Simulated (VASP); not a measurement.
# AlNi3 in VASP: notebook

AlNi3 is run at these levels: PBEsol; tasks: single point.

Everything below comes from runs of VASP 6.6.1. Logs are shortened: lines on timing, memory, paths and dates and some standing lists are left out, and cuts for length are marked.

### Step 1. The cell of the first run

It takes space group Pm-3m (No. 221, cubic). Conventional cell: a = 3.477 Å, b = 3.477 Å, c = 3.477 Å, α = 90.00°, β = 90.00°, γ = 90.00°. Within 3.2 Å of Al (site symmetry m-3m) lie 12 Ni at 2.46 Å. Within 3.2 Å of Ni (site symmetry 4/mmm) lie 4 Al at 2.46 Å and 8 Ni at 2.46 Å.

### Step 2. Single point, PBEsol, collinear spin, ferromagnetic start

INCAR reads:

```
SYSTEM = AlNi3
ALGO     = Fast           ! electronic algorithm
EDIFF    = 1E-6           ! SCF threshold, eV
ENCUT    = 520            ! plane-wave cutoff, eV
GGA      = PS             ! functional
ISIF     = 2              ! what is computed and relaxed
ISMEAR   = 0              ! smearing method
ISPIN    = 2              ! spin polarisation
LASPH    = .True.         ! aspherical terms in the spheres
LCHARG   = .True.         ! write CHGCAR
LELF     = .True.         ! ELF
LMAXMIX  = 4              ! l up to which the mixer works
LORBIT   = 11             ! projections on sites
LREAL    = .False.        ! projectors in reciprocal space
LVHAR    = .True.       
LWAVE    = .False.        ! write WAVECAR
MAGMOM   = 0 0.27 0.27 0.27 ! initial moments
NBANDS   = 28             ! bands
NELM     = 150            ! most SCF steps
PREC     = Accurate       ! precision mode
SIGMA    = 0.1            ! smearing width, eV
```

KPOINTS reads:

```
k-points
0
Gamma
  12 12 12
  0 0 0
```

POSCAR reads:

```
AlNi3
1.0
    3.4769195108      0.0000000000      0.0000000000
    0.0000000000      3.4769195108      0.0000000000
    0.0000000000      0.0000000000      3.4769195108
Al Ni
1 3
Direct
    0.0000000000      0.0000000000      0.0000000000
    0.0000000000      0.5000000000      0.5000000000
    0.5000000000      0.0000000000      0.5000000000
    0.5000000000      0.5000000000      0.0000000000
```

Potentials or basis: VASP PAW PBE potentials, release 64 (Al, Ni).

On the command line:

```console
cat potpaw_PBE.64/Al/POTCAR potpaw_PBE.64/Ni/POTCAR > POTCAR
mpirun -np 1 vasp_std > vasp.out
```

OUTCAR:

```text
SYSTEM = AlNi3
   EDIFF = 1E-6
   ENCUT = 520
   GGA = PS
   ISIF = 2
   ISMEAR = 0
   ISPIN = 2
   LASPH = .True.
   LORBIT = 11
   LREAL = .False.
   NELM = 150
   PREC = Accurate

 ion  position               nearest neighbor table
   1  0.000  0.000  0.000-   2 2.46   3 2.46   4 2.46   2 2.46   3 2.46   2 2.46   4 2.46   2 2.46
                             3 2.46   4 2.46   3 2.46   4 2.46
   2  0.000  0.500  0.500-   1 2.46   3 2.46   4 2.46   1 2.46   4 2.46   1 2.46   3 2.46   1 2.46
                             3 2.46   4 2.46   4 2.46   3 2.46
   3  0.500  0.000  0.500-   1 2.46   2 2.46   4 2.46   1 2.46   4 2.46   2 2.46   4 2.46   4 2.46
                             1 2.46   2 2.46   1 2.46   2 2.46
   4  0.500  0.500  0.000-   1 2.46   2 2.46   3 2.46   2 2.46   3 2.46   1 2.46   3 2.46   3 2.46
                             1 2.46   2 2.46   2 2.46   1 2.46

  LATTYP: Found a simple cubic cell.
 ALAT       =     3.4769195108

  Lattice vectors:

 A1 = (   3.4769195108,   0.0000000000,   0.0000000000)
 A2 = (   0.0000000000,   3.4769195108,   0.0000000000)
 A3 = (   0.0000000000,   0.0000000000,   3.4769195108)

Analysis of symmetry for initial positions (statically):
=====================================================================
 Subroutine PRICEL returns:
 Original cell was already a primitive cell.

 Routine SETGRP: Setting up the symmetry group for a
 simple cubic supercell.

 Subroutine GETGRP returns: Found 48 space group operations
 (whereof 48 operations were pure point group operations)
 out of a pool of 48 trial point group operations.

The static configuration has the point symmetry O_h .

Analysis of symmetry for dynamics (positions and initial velocities):
=====================================================================
 Subroutine PRICEL returns:
 Original cell was already a primitive cell.

 Routine SETGRP: Setting up the symmetry group for a
 simple cubic supercell.

 Subroutine GETGRP returns: Found 48 space group operations
 (whereof 48 operations were pure point group operations)
 out of a pool of 48 trial point group operations.

The dynamic configuration has the point symmetry O_h .

Analysis of structural, dynamic, and magnetic symmetry:
=====================================================================
 Subroutine PRICEL returns:
 Original cell was already a primitive cell.

 Routine SETGRP: Setting up the symmetry group for a
 simple cubic supercell.

 Subroutine GETGRP returns: Found 48 space group operations
 (whereof 48 operations were pure point group operations)
 out of a pool of 48 trial point group operations.

The overall configuration has the point symmetry O_h .

 Subroutine INISYM returns: Found 48 space group operations
 (whereof 48 operations are pure point group operations),
 and found     1 'primitive' translations

----------------------------------------------------------------------------------------

                                     Primitive cell

  volume of cell :      42.0324

  direct lattice vectors                    reciprocal lattice vectors
     3.476919511  0.000000000  0.000000000     0.287610914  0.000000000  0.000000000
     0.000000000  3.476919511  0.000000000     0.000000000  0.287610914  0.000000000
     0.000000000  0.000000000  3.476919511     0.000000000  0.000000000  0.287610914

  length of vectors
     3.476919511  3.476919511  3.476919511     0.287610914  0.287610914  0.287610914

  position of ions in fractional coordinates (direct lattice)
     0.000000000  0.000000000  0.000000000
     0.000000000  0.500000000  0.500000000
     0.500000000  0.000000000  0.500000000
     0.500000000  0.500000000  0.000000000

  ion indices of the primitive-cell ions
   primitive index   ion index
                 1           1
                 2           2
                 3           3
                 4           4

----------------------------------------------------------------------------------------

 KPOINTS: k-points

Automatic generation of k-mesh.
 Grid dimensions read from file:
 generate k-points for:   12   12   12

 Generating k-lattice:

  Cartesian coordinates                     Fractional coordinates (reciprocal lattice)
     0.023967576  0.000000000  0.000000000     0.083333333  0.000000000  0.000000000
     0.000000000  0.023967576  0.000000000     0.000000000  0.083333333  0.000000000
     0.000000000  0.000000000  0.023967576     0.000000000  0.000000000  0.083333333

  Length of vectors
     0.023967576  0.023967576  0.023967576

  Shift w.r.t. Gamma in fractional coordinates (k-lattice)
     0.000000000  0.000000000  0.000000000

 Subroutine IBZKPT returns following result:
 ===========================================

 Found     84 irreducible k-points:

 Following reciprocal coordinates:
            Coordinates               Weight
  0.000000  0.000000  0.000000      1.000000
  0.083333  0.000000  0.000000      6.000000
  0.166667  0.000000  0.000000      6.000000
  0.250000  0.000000  0.000000      6.000000
  0.333333  0.000000  0.000000      6.000000
  0.416667  0.000000  0.000000      6.000000
[... 16 lines left out ...]
  0.333333  0.333333  0.000000     12.000000
  0.416667  0.333333  0.000000     24.000000
 [... further k-points ...]
   k-points           NKPTS =     84   k-points in BZ     NKDIM =     84   number of bands    NBANDS=     28
   number of dos      NEDOS =    301   number of ions     NIONS =      4
   total plane-waves  NPLWV =  21952
   dimension x,y,z NGX =    28 NGY =   28 NGZ =   28
   dimension x,y,z NGXF=    56 NGYF=   56 NGZF=   56
   ions per type =               1   3
   NGX,Y,Z   is equivalent  to a cutoff of  13.39, 13.39, 13.39 a.u.
   NGXF,Y,Z  is equivalent  to a cutoff of  26.78, 26.78, 26.78 a.u.
 SYSTEM =  AlNi3
   PREC   = accura    normal or accurate (medium, high low for compatibility)
   ISTART =      0    job   : 0-new  1-cont  2-samecut
   ICHARG =      2    charge: 1-file 2-atom 10-const
   ISPIN  =      2    spin polarized calculation?
   LNONCOLLINEAR =      F non collinear calculations
   LSORBIT =      F    spin-orbit coupling
   LASPH  =      T    aspherical Exc in radial PAW
   ENCUT  =  520.0 eV  38.22 Ry    6.18 a.u.   6.46  6.46  6.46*2*pi/ulx,y,z
   NELM   =    150;   NELMIN=  2; NELMDL= -5     # of ELM steps
   EDIFF  = 0.1E-05   stopping-criterion for ELM
   LREAL  =      F    real-space projection
   EDIFFG = 0.1E-04   stopping-criterion for IOM
   NSW    =      0    number of steps for IOM
   IBRION =     -1    ionic relax: 0-MD 1-quasi-New 2-CG
   NFREE  =      0    steps in history (QN), initial steepest desc. (CG)
   ISIF   =      2    stress and relaxation
   ISYM   =      2    0-nonsym 1-usesym 2-fastsym
   POTIM  = 0.5000    time-step for ionic-motion
   TEBEG  =    0.0;   TEEND  =   0.0 temperature during run
   PSTRESS=    0.0 pullay stress
   NELECT =      33.0000    total number of electrons
   NUPDOWN=      -1.0000    fix difference up-down
   EMIN   =  10.00;   EMAX   =-10.00  energy-range for DOS
   EFERMI =   0.00;   METHOD = LEGACY
   ISMEAR =     0;   SIGMA  =   0.10  broadening in eV -4-tet -1-fermi 0-gaus
   EFERMI_NEDOS =   21; number of points for ismear=-14 and -15
   IALGO  =     68    algorithm
   IMIX   =      4    mixing-type and parameters
     AMIX     =   0.40;   BMIX     =  1.00
     AMIX_MAG =   1.60;   BMIX_MAG =  1.00
  volume/ion in A,a.u.               =      10.51        70.91
  Fermi-wavevector in a.u.,A,eV,Ry     =   1.510259  2.853976 31.033298  2.280883
  Thomas-Fermi vector in A             =   2.620473
   LORBIT       =     11    0 simple, 1 ext, 2 COOP (PROOUT), +10 PAW based schemes
   GGA     = PS    functional components
   LHFCALC =     F    Hartree Fock is set to
   AEXX    =    0.0000 exact exchange contribution
   IVDW    =     0    specifies the selected vdW correction
   LEPSILON=     F    determine dielectric tensor
   LRPA    =     F    only Hartree local field effects (RPA)
 spin polarized calculation
 RMM-DIIS sequential band-by-band and
 Gauss-broadening in eV      SIGMA  =   0.10
  energy-cutoff  :      520.00
  volume of cell :       42.03
 maximum number of plane-waves:      1149
 NGX is ok and might be reduce to    28

 number of electron      32.9999973 magnetization       0.6279989

 Free energy of the ion-electron system (eV)
  ---------------------------------------------------
  ext. energy  EPLUGINS =         0.00000000
  ---------------------------------------------------
  free energy    TOTEN  =       -24.26234431 eV

  energy without entropy =      -24.24489040  energy(sigma->0) =      -24.25361736

 E-fermi :  10.3240     XC(G=0): -13.2212

 val. band max:       10.3232615949   @ k =   0.4167   0.2500   0.1667
 cond. band min:      10.3344670953   @ k =   0.3333   0.3333   0.1667
 fundamental gap:      0.0112055004
 Fermi energy:        10.3239562285

 spin component 1

 k-point     1 :       0.0000    0.0000    0.0000
  band No.  band energies     occupation
      1      -0.1282      1.00000
      2       5.6070      1.00000
      3       6.3235      1.00000
      4       6.3235      1.00000
      5       6.7190      1.00000
      6       6.7190      1.00000
[... 20 lines left out ...]
     27      24.8815      0.00000
     28      24.8817      0.00000

 k-point     2 :       0.0833    0.0000    0.0000
  band No.  band energies     occupation
      1      -0.0387      1.00000
      2       5.6378      1.00000
      3       6.2736      1.00000
      4       6.3818      1.00000
      5       6.7352      1.00000
      6       6.7352      1.00000
[... 674 lines left out ...]
 k-point    24 :       0.4167    0.3333    0.0000
  band No.  band energies     occupation
      1       3.1503      1.00000
      2       4.8801      1.00000
      3       5.8452      1.00000
      4       6.9068      1.00000
      5       6.9454      1.00000
      6       7.3832      1.00000
[... 20 lines left out ...]
     27      24.3073      0.00000
     28      24.7095      0.00000

 [... further k-points ...]

 spin component 2

 k-point     1 :       0.0000    0.0000    0.0000
  band No.  band energies     occupation
      1      -0.1466      1.00000
      2       5.6882      1.00000
      3       6.4566      1.00000
      4       6.4566      1.00000
      5       6.9586      1.00000
      6       6.9586      1.00000
[... 20 lines left out ...]
     27      24.8866      0.00000
     28      24.8868      0.00000

 k-point     2 :       0.0833    0.0000    0.0000
  band No.  band energies     occupation
      1      -0.0571      1.00000
      2       5.7182      1.00000
      3       6.4002      1.00000
      4       6.5160      1.00000
      5       6.9721      1.00000
      6       6.9721      1.00000
[... 674 lines left out ...]
 k-point    24 :       0.4167    0.3333    0.0000
  band No.  band energies     occupation
      1       3.1376      1.00000
      2       4.9001      1.00000
      3       5.9034      1.00000
      4       6.9883      1.00000
      5       7.0817      1.00000
      6       7.6148      1.00000
[... 20 lines left out ...]
     27      24.2928      0.00000
     28      24.7278      0.00000

 [... further k-points ...]

------------------------ aborting loop because EDIFF is reached ----------------------------------------

  FORCE on cell =-STRESS in cart. coord.  units (eV):
  Direction    XX          YY          ZZ          XY          YZ          ZX
  --------------------------------------------------------------------------------------
  -------------------------------------------------------------------------------------
  Total        2.1061851      2.1061851      2.1061851      0.0000000      0.0000000      0.0000000
  in kB       80.2829303     80.2829303     80.2829303      0.0000000      0.0000000      0.0000000
  external PRESSURE =      80.2829303 kB  Pullay stress =       0.0000000 kB

 VOLUME and BASIS-vectors are now :
 -----------------------------------------------------------------------------
  energy-cutoff  :      520.00
  volume of cell :       42.03
      direct lattice vectors                 reciprocal lattice vectors
     3.476919511  0.000000000  0.000000000     0.287610914  0.000000000  0.000000000
     0.000000000  3.476919511  0.000000000     0.000000000  0.287610914  0.000000000
     0.000000000  0.000000000  3.476919511     0.000000000  0.000000000  0.287610914

 POSITION                                       TOTAL-FORCE (eV/Angst)
 -----------------------------------------------------------------------------------
      0.00000      0.00000      0.00000         0.000000      0.000000      0.000000
      0.00000      1.73846      1.73846         0.000000      0.000000      0.000000
      1.73846      0.00000      1.73846         0.000000      0.000000      0.000000
      1.73846      1.73846      0.00000         0.000000      0.000000      0.000000
 -----------------------------------------------------------------------------------
    total drift:                                0.000000      0.000000      0.000000

  FREE ENERGIE OF THE ION-ELECTRON SYSTEM (eV)
  ---------------------------------------------------
  free  energy   TOTEN  =       -24.2623443137 eV

  energy  without entropy=      -24.2448903981  energy(sigma->0) =      -24.25361736

 total charge

# of ion       s       p       d       tot
------------------------------------------
    1        0.415   0.422   0.000   0.837
    2        0.529   0.588   8.418   9.535
    3        0.529   0.588   8.418   9.535
    4        0.529   0.588   8.418   9.535
--------------------------------------------------
tot          2.002   2.186  25.254  29.442

 magnetization (x)

# of ion       s       p       d       tot
------------------------------------------
    1       -0.001  -0.007   0.000  -0.008
    2       -0.003  -0.008   0.231   0.220
    3       -0.003  -0.008   0.231   0.220
    4       -0.003  -0.008   0.231   0.220
--------------------------------------------------
tot         -0.009  -0.032   0.693   0.652
```

Wall time 1.9 min (1 thread of Intel Xeon 6975P-C (Granite Rapids), shared host); peak memory 0.27 GiB.

What came out:

| Property | Result |
| --- | --- |
| Free energy | -24.2623 eV |
| Pressure | 8.0 GPa |
| Net moment | 0.63 μB per cell |
| Site moments | Al -0.01; Ni +0.22 μB |
| Valence electrons inside the program's atomic spheres | Al 0.84; Ni 9.54 |

Levels at points of the mesh, in eV from the Fermi level:
Spin up:
```csv
k point,band 15,band 16,band 17,band 18,band 19,band 20
"(0.00, 0.00, 0.00)",-0.01,-0.01,0.88,0.88,0.88,6.96
"(0.50, 0.00, 0.00)",-1.10,-0.50,-0.01,5.80,5.80,5.88
"(0.50, 0.50, 0.00)",-1.02,-1.01,-0.60,0.98,0.98,8.49
"(0.50, 0.50, 0.50)",-1.13,-0.32,-0.21,-0.21,-0.21,3.89
```
Spin down:
```csv
k point,band 14,band 15,band 16,band 17,band 18,band 19
"(0.00, 0.00, 0.00)",0.35,0.35,0.35,0.86,0.86,0.86
"(0.50, 0.00, 0.00)",-1.03,-0.89,-0.32,0.35,5.85,5.85
"(0.50, 0.50, 0.00)",-1.16,-0.84,-0.68,-0.48,1.23,1.23
"(0.50, 0.50, 0.50)",-0.96,-0.96,-0.32,0.10,0.10,0.10
```

Caveat: the cell stands under pressure; the PAW data sets were made with another functional, which shifts forces and pressure a little.

[end of part 1 of 4]
